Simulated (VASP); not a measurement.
# TiH (Pm) in VASP: notebook

The runs below take TiH through single point, with LDA.

All numbers are computed with VASP 6.6.1; they aren't measurements. Logs are shortened: lines on timing, memory, paths and dates and some standing lists are left out, and cuts for length are marked.

### 1 The cell of the first run

Symmetry: Pm, No. 6, monoclinic system. Conventional cell: a = 2.947 Å, b = 2.947 Å, c = 4.568 Å, α = 90.00°, β = 90.00°, γ = 90.00°. Within 2.0 Å of Ti (site symmetry m) lie 3 H at 1.49 to 1.99 Å. Ti (site symmetry m) has 4 H at 1.86 to 1.94 Å within 2.5 Å. Within 2.0 Å of H (site symmetry m) lie 4 Ti at 1.49 to 1.99 Å. Within 2.4 Å of H (site symmetry m) lie 4 Ti at 1.83 to 2.05 Å and 1 H at 2.17 Å.

### 2 Single point, LDA (shortest bond scaled by 0.8)

Contents of INCAR:

```
ALGO = Normal
EDIFF = 1E-7
ENCUT = 520
GGA = CA
ISIF = 2
ISMEAR = -1
LASPH = True
LCHARG = False
LREAL = False
LWAVE = False
NBANDS = 21
NELM = 80
PREC = Accurate
SIGMA = 0.05
```

Contents of KPOINTS:

```
k-points
0
Gamma
  8 8 5
```

Contents of POSCAR:

```
TiH
1.0
    2.9474928546      0.0000000000      0.0000000000
    0.0000000000      2.9474928546      0.0000000000
    0.0000000000      0.0000000000      4.5681404800
Ti H
2 2
Direct
    0.4500000000      0.0000000000      0.4750000000
    0.0000000000      0.5000000000      0.0000000000
    0.0500000000      0.0000000000      0.2750000000
    0.0000000000      0.0000000000      0.7500000000
```

Potentials or basis: VASP PAW LDA potentials, release 64 (Ti_sv, H).

Started as:

```
cat potpaw_LDA.64/Ti_sv/POTCAR potpaw_LDA.64/H/POTCAR > POTCAR
mpirun -np 1 vasp_std > vasp.out
```

OUTCAR:

```text
EDIFF = 1E-7
   ENCUT = 520
   GGA = CA
   ISIF = 2
   ISMEAR = -1
   LASPH = True
   LREAL = False
   NELM = 80
   PREC = Accurate

 ion  position               nearest neighbor table
   1  0.450  0.000  0.475-   3 1.49   4 1.83
   2  0.000  0.500  0.000-   4 1.86   4 1.86
   3  0.050  0.000  0.275-   1 1.49
   4  0.000  0.000  0.750-   1 1.83   2 1.86   2 1.86

  LATTYP: Found a simple tetragonal cell.
 ALAT       =     2.9474928546
 C/A-ratio  =     1.5498393738

  Lattice vectors:

 A1 = (   2.9474928546,   0.0000000000,   0.0000000000)
 A2 = (   0.0000000000,   2.9474928546,   0.0000000000)
 A3 = (   0.0000000000,   0.0000000000,   4.5681404800)

Analysis of symmetry for initial positions (statically):
=====================================================================
 Subroutine PRICEL returns:
 Original cell was already a primitive cell.

 Routine SETGRP: Setting up the symmetry group for a
 simple tetragonal supercell.

 Subroutine GETGRP returns: Found  2 space group operations
 (whereof  2 operations were pure point group operations)
 out of a pool of 16 trial point group operations.

The static configuration has the point symmetry C_1h.

Analysis of symmetry for dynamics (positions and initial velocities):
=====================================================================
 Subroutine PRICEL returns:
 Original cell was already a primitive cell.

 Routine SETGRP: Setting up the symmetry group for a
 simple tetragonal supercell.

 Subroutine GETGRP returns: Found  2 space group operations
 (whereof  2 operations were pure point group operations)
 out of a pool of 16 trial point group operations.

The dynamic configuration has the point symmetry C_1h.

 Subroutine INISYM returns: Found  2 space group operations
 (whereof  2 operations are pure point group operations),
 and found     1 'primitive' translations

----------------------------------------------------------------------------------------

                                     Primitive cell

  volume of cell :      39.6867

  direct lattice vectors                    reciprocal lattice vectors
     2.947492855  0.000000000  0.000000000     0.339271391  0.000000000  0.000000000
     0.000000000  2.947492855  0.000000000     0.000000000  0.339271391  0.000000000
     0.000000000  0.000000000  4.568140480     0.000000000  0.000000000  0.218907454

  length of vectors
     2.947492855  2.947492855  4.568140480     0.339271391  0.339271391  0.218907454

  position of ions in fractional coordinates (direct lattice)
     0.450000000  0.000000000  0.475000000
     0.000000000  0.500000000  0.000000000
     0.050000000  0.000000000  0.275000000
     0.000000000  0.000000000  0.750000000

  ion indices of the primitive-cell ions
   primitive index   ion index
                 1           1
                 2           2
                 3           3
                 4           4

----------------------------------------------------------------------------------------

 KPOINTS: k-points

Automatic generation of k-mesh.
 Grid dimensions read from file:
 generate k-points for:    8    8    5

 Generating k-lattice:

  Cartesian coordinates                     Fractional coordinates (reciprocal lattice)
     0.042408924  0.000000000  0.000000000     0.125000000  0.000000000  0.000000000
     0.000000000  0.042408924  0.000000000     0.000000000  0.125000000  0.000000000
     0.000000000  0.000000000  0.043781491     0.000000000  0.000000000  0.200000000

  Length of vectors
     0.042408924  0.042408924  0.043781491

  Shift w.r.t. Gamma in fractional coordinates (k-lattice)
     0.000000000  0.000000000  0.000000000

 Subroutine IBZKPT returns following result:
 ===========================================

 Found    105 irreducible k-points:

 Following reciprocal coordinates:
            Coordinates               Weight
  0.000000  0.000000  0.000000      1.000000
  0.125000  0.000000  0.000000      2.000000
  0.000000  0.125000  0.000000      2.000000
  0.250000  0.000000  0.000000      2.000000
  0.000000  0.250000  0.000000      2.000000
  0.375000  0.000000  0.000000      2.000000
[... 16 lines left out ...]
  0.500000  0.375000  0.000000      2.000000
 -0.375000  0.500000  0.000000      2.000000
 [... further k-points ...]
   k-points           NKPTS =    105   k-points in BZ     NKDIM =    105   number of bands    NBANDS=     21
   number of dos      NEDOS =    301   number of ions     NIONS =      4
   total plane-waves  NPLWV =  20736
   dimension x,y,z NGX =    24 NGY =   24 NGZ =   36
   dimension x,y,z NGXF=    48 NGYF=   48 NGZF=   72
   ions per type =               2   2
   NGX,Y,Z   is equivalent  to a cutoff of  13.54, 13.54, 13.10 a.u.
   NGXF,Y,Z  is equivalent  to a cutoff of  27.07, 27.07, 26.20 a.u.
 SYSTEM =  unknown system
   PREC   = accura    normal or accurate (medium, high low for compatibility)
   ISTART =      0    job   : 0-new  1-cont  2-samecut
   ICHARG =      2    charge: 1-file 2-atom 10-const
   ISPIN  =      1    spin polarized calculation?
   LNONCOLLINEAR =      F non collinear calculations
   LSORBIT =      F    spin-orbit coupling
   LASPH  =      T    aspherical Exc in radial PAW
   ENCUT  =  520.0 eV  38.22 Ry    6.18 a.u.   5.48  5.48  8.49*2*pi/ulx,y,z
   NELM   =     80;   NELMIN=  2; NELMDL= -5     # of ELM steps
   EDIFF  = 0.1E-06   stopping-criterion for ELM
   LREAL  =      F    real-space projection
   EDIFFG = 0.1E-05   stopping-criterion for IOM
   NSW    =      0    number of steps for IOM
   IBRION =     -1    ionic relax: 0-MD 1-quasi-New 2-CG
   NFREE  =      0    steps in history (QN), initial steepest desc. (CG)
   ISIF   =      2    stress and relaxation
   ISYM   =      2    0-nonsym 1-usesym 2-fastsym
   POTIM  = 0.5000    time-step for ionic-motion
   TEBEG  =    0.0;   TEEND  =   0.0 temperature during run
   PSTRESS=    0.0 pullay stress
   NELECT =      26.0000    total number of electrons
   NUPDOWN=      -1.0000    fix difference up-down
   EMIN   =  10.00;   EMAX   =-10.00  energy-range for DOS
   EFERMI =   0.00;   METHOD = LEGACY
   ISMEAR =    -1;   SIGMA  =   0.05  broadening in eV -4-tet -1-fermi 0-gaus
   EFERMI_NEDOS =   21; number of points for ismear=-14 and -15
   IALGO  =     38    algorithm
   IMIX   =      4    mixing-type and parameters
     AMIX     =   0.40;   BMIX     =  1.00
     AMIX_MAG =   1.60;   BMIX_MAG =  1.00
  volume/ion in A,a.u.               =       9.92        66.95
  Fermi-wavevector in a.u.,A,eV,Ry     =   1.421841  2.686889 27.505961  2.021631
  Thomas-Fermi vector in A             =   2.542608
   LORBIT       =      0    0 simple, 1 ext, 2 COOP (PROOUT), +10 PAW based schemes
   GGA     = CA    functional components
   LHFCALC =     F    Hartree Fock is set to
   AEXX    =    0.0000 exact exchange contribution
   IVDW    =     0    specifies the selected vdW correction
   LEPSILON=     F    determine dielectric tensor
   LRPA    =     F    only Hartree local field effects (RPA)
 non-spin polarized calculation
  energy-cutoff  :      520.00
  volume of cell :       39.69
 maximum number of plane-waves:      1085
 NGX is ok and might be reduce to    24
   NGX = 11   NGY = 11   NGZ = 17

 number of electron      26.0000000 magnetization

 Free energy of the ion-electron system (eV)
  ---------------------------------------------------
  ext. energy  EPLUGINS =         0.00000000
  ---------------------------------------------------
  free energy    TOTEN  =       -25.09362804 eV

  energy without entropy =      -25.07586558  energy(sigma->0) =      -25.08474681

 E-fermi :   7.3113     XC(G=0): -11.7015

 val. band max:        7.3102689597   @ k =   0.0000   0.5000   0.2000
 cond. band min:       7.3260413873   @ k =   0.0000   0.0000   0.0000
 fundamental gap:      0.0157724276
 Fermi energy:         7.3112777827

 k-point     1 :       0.0000    0.0000    0.0000
  band No.  band energies     occupation
      1     -48.9352      2.00000
      2     -48.7687      2.00000
      3     -25.7802      2.00000
      4     -25.4567      2.00000
      5     -25.4102      2.00000
      6     -25.2905      2.00000
[... 13 lines left out ...]
     20      10.4488      0.00000
     21      14.8628      0.00000

 k-point     2 :       0.1250    0.0000    0.0000
  band No.  band energies     occupation
      1     -48.9280      2.00000
      2     -48.7644      2.00000
      3     -25.7607      2.00000
      4     -25.4585      2.00000
      5     -25.4505      2.00000
      6     -25.3380      2.00000
[... 13 lines left out ...]
     20      10.5799      0.00000
     21      14.7428      0.00000

 k-point     3 :       0.0000    0.1250    0.0000
  band No.  band energies     occupation
      1     -48.9273      2.00000
      2     -48.7655      2.00000
      3     -25.7566      2.00000
      4     -25.5120      2.00000
      5     -25.4009      2.00000
      6     -25.2976      2.00000
[... 13 lines left out ...]
     20      10.7815      0.00000
     21      14.8030      0.00000

 k-point     4 :       0.2500    0.0000    0.0000
  band No.  band energies     occupation
      1     -48.9105      2.00000
      2     -48.7541      2.00000
      3     -25.7185      2.00000
      4     -25.5667      2.00000
      5     -25.4664      2.00000
      6     -25.4355      2.00000
[... 13 lines left out ...]
     20      11.5101      0.00000
     21      13.5131      0.00000

 k-point     5 :       0.0000    0.2500    0.0000
  band No.  band energies     occupation
      1     -48.9078      2.00000
      2     -48.7580      2.00000
      3     -25.6982      2.00000
      4     -25.6338      2.00000
      5     -25.3827      2.00000
      6     -25.3477      2.00000
[... 13 lines left out ...]
     20      11.6033      0.00000
     21      13.5429      0.00000
[... 382 lines left out ...]
     20      11.2924      0.00000
     21      14.3001      0.00000

 k-point    22 :       0.3750    0.3750    0.0000
  band No.  band energies     occupation
      1     -48.8558      2.00000
      2     -48.7171      2.00000
      3     -25.8321      2.00000
      4     -25.6151      2.00000
      5     -25.5720      2.00000
      6     -25.5037      2.00000
[... 13 lines left out ...]
     20      11.7925      0.00000
     21      14.3239      0.00000

 k-point    23 :       0.5000    0.3750    0.0000
  band No.  band energies     occupation
      1     -48.8503      2.00000
      2     -48.7112      2.00000
      3     -25.8623      2.00000
      4     -25.6539      2.00000
      5     -25.5860      2.00000
      6     -25.4930      2.00000
[... 13 lines left out ...]
     20      11.1485      0.00000
     21      14.8445      0.00000

 k-point    24 :      -0.3750    0.5000    0.0000
  band No.  band energies     occupation
      1     -48.8494      2.00000
      2     -48.7125      2.00000
      3     -25.8712      2.00000
      4     -25.6240      2.00000
      5     -25.5707      2.00000
      6     -25.4912      2.00000
[... 13 lines left out ...]
     20      11.1686      0.00000
     21      15.0469      0.00000

 [... further k-points ...]
[... 5 lines left out ...]
  --------------------------------------------------------------------------------------
  -------------------------------------------------------------------------------------
  Total        1.3011591     -2.3925281      0.0022171      0.0000000      0.0000000      2.7466536
  in kB       52.5286241    -96.5878854      0.0895041      0.0000000      0.0000000    110.8841581
  external PRESSURE =     -14.6565857 kB  Pullay stress =       0.0000000 kB

 VOLUME and BASIS-vectors are now :
 -----------------------------------------------------------------------------
  energy-cutoff  :      520.00
  volume of cell :       39.69
      direct lattice vectors                 reciprocal lattice vectors
     2.947492855  0.000000000  0.000000000     0.339271391  0.000000000  0.000000000
     0.000000000  2.947492855  0.000000000     0.000000000  0.339271391  0.000000000
     0.000000000  0.000000000  4.568140480     0.000000000  0.000000000  0.218907454

 POSITION                                       TOTAL-FORCE (eV/Angst)
 -----------------------------------------------------------------------------------
      1.32637      0.00000      2.16987         4.239997      0.000000      2.795685
      0.00000      1.47375      0.00000        -0.075817      0.000000      0.145133
      0.14737      0.00000      1.25624        -3.763951      0.000000     -2.797648
      0.00000      0.00000      3.42611        -0.400230      0.000000     -0.143170
 -----------------------------------------------------------------------------------
    total drift:                               -0.000031      0.000000     -0.000083

  FREE ENERGIE OF THE ION-ELECTRON SYSTEM (eV)
  ---------------------------------------------------
  free  energy   TOTEN  =       -25.0936280434 eV

  energy  without entropy=      -25.0758655757  energy(sigma->0) =      -25.08474681
```

It took 32 s on 1 thread of Intel Xeon 6975P-C (Granite Rapids), shared host; peak memory 0.19 GiB.

Results:

* Free energy: -25.0936 eV
* Pressure: -1.5 GPa
* Largest force: 5.079 eV/Å
* Band gap on the k mesh: zero (band 13 reaches 7.57 eV, above the bottom of band 14 at 7.15 eV)

Forces on the atoms (eV/Å):
```
Ti   4.240  0.000  2.796
Ti  -0.076  0.000  0.145
H   -3.764  0.000 -2.798
H   -0.400  0.000 -0.143
```

Caveat: the cell differs from its parent crystal (shortest bond scaled by 0.8); forces of over 1 eV/Å act on the atoms, so gaps and moduli don't describe the material at rest.

(Continued in part 2 of 2.)
